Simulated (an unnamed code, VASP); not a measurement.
**C13O in VASP and in the unnamed code**

```xyz
14
Lattice="4.9327 0.0000 0.0000 0.0000 8.5223 0.0000 0.0000 0.0000 22.9416" Properties=species:S:1:pos:R:3 pbc="T T T"
C     0.0000    0.0000    4.0000
C     2.4663    0.0000    4.0000
C     1.2332    0.0000    4.7120
C     3.6995    0.0000    4.7120
C     1.2332    0.0000    6.1359
C     3.6995    0.0000    6.1359
C     0.0000    0.0000    6.8300
C     2.4663    0.0000    6.8300
C     0.0000    0.0000    8.3191
C     2.4663    0.0000    8.3191
C     1.2332    0.0000    8.9416
C     3.6995    0.0000    8.9416
C     0.6166    7.4313   10.0616
O     0.6166    9.6133   10.0616
```

Alike in both runs: task single point; functional PBE; k mesh 6 × 3 × 1; occupations gaussian, width 0.1 eV; no spin polarisation.

|  | VASP | unnamed code |
| --- | --- | --- |
| version | VASP 6.6.1 | unnamed code |
| potentials or method | VASP PAW PBE potentials, release 64 (C, O) | scalar-relativistic, plane waves, PAW |
| plane-wave cutoff (eV) | 520 | 420 |
| valence electrons in the cell | 58 | 58 |

The unnamed code gave:

* gap on the k mesh at the Fermi level (eV): none
* rms of the force components (eV/Å): 1.881

What did VASP give for the same quantities?

gap on the k mesh at the Fermi level (eV): none; rms of the force components (eV/Å): 1.871.

Atom by atom the forces differ by 0.018 eV/Å (rms over components). A gap of «none» marks a metal or a gap that the smearing closes. The unnamed code's warnings: xc potential rough in thin density.

Run times:

|  | VASP | unnamed code |
| --- | --- | --- |
| wall time | not given | 21 s |
| run on | 1 core | 1 thread |
| processor | Intel Xeon 6975P-C (Granite Rapids) | AMD EPYC 9R45 (Zen 5) |
| launch command | `mpirun -np 1 vasp_std > vasp.out` | `dft run input.yaml --threads 1 --pin off --max-ram 3072MiB --backend cpu --events-out ev --progress --plain --runs-dir out` |

Each time is that of a single run on a host shared with other jobs, which can slow it. A time includes anything else that the run computed. The unnamed code was a development build. These times show the scale of the cost.
